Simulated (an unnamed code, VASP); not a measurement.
MgScC2N2 in VASP and in the unnamed code

```xyz
6
Lattice="3.0697 -1.6372 -0.0096 3.0697 1.6372 -0.0096 -2.9316 0.0000 6.9836" Properties=species:S:1:pos:R:3 pbc="T T T"
Mg    0.0000    0.0000    0.0000
Sc    1.6040    0.0000    3.4822
C    -1.0275    0.0000    5.6100
C     4.2354    0.0000    1.3544
N    -0.2670    0.0000    4.6106
N     3.4749    0.0000    2.3538
```

Alike in both runs: functional PBE; k mesh 6 × 6 × 4; occupations gaussian, width 0.1 eV; no spin polarisation.

The unnamed code relaxed the structure, and its values are those at the end. VASP's run is a single point on that final structure, the one shown.

|  | VASP | unnamed code |
| --- | --- | --- |
| version | VASP 6.6.1 | unnamed code |
| potentials or method | VASP PAW PBE potentials, release 64 (Mg, Sc_sv, C, N) | scalar-relativistic, plane waves, PAW |
| plane-wave cutoff (eV) | 520 | 420 |
| valence electrons in the cell | 31 | 39 |

|  | VASP | unnamed code | unnamed code less VASP |
| --- | --- | --- | --- |
| gap on the k mesh at the Fermi level (eV) | none | none | - |
| pressure (GPa) | 0.4 | 0.0 | -0.43 |
| rms of the force components (eV/Å) | 0.076 | 0.013 | -0.0639 |

A gap of «none» marks a metal or a gap that the smearing closes. VASP's potentials hold 31 valence electrons a cell and the unnamed code's 39, so a difference there can come from the potentials and not from the codes.

The k mesh is coarse, so the values compare programs but aren't converged. Noted on VASP's run: the standard files for N, O and F lose accuracy on very short bonds.

How long it took:

- unnamed code: 15 s of wall time on 1 thread of an Intel Xeon Platinum 8488C (Sapphire Rapids), started by `dft run input.yaml --threads 1 --pin off --max-ram 2560MiB --backend cpu --events-out ev --progress --plain --runs-dir out`.

Each time is that of a single run on a host shared with other jobs, which can slow it. The unnamed code's time covers its whole relaxation, of 4 steps. The unnamed code was a development build. These times show the scale of the cost.
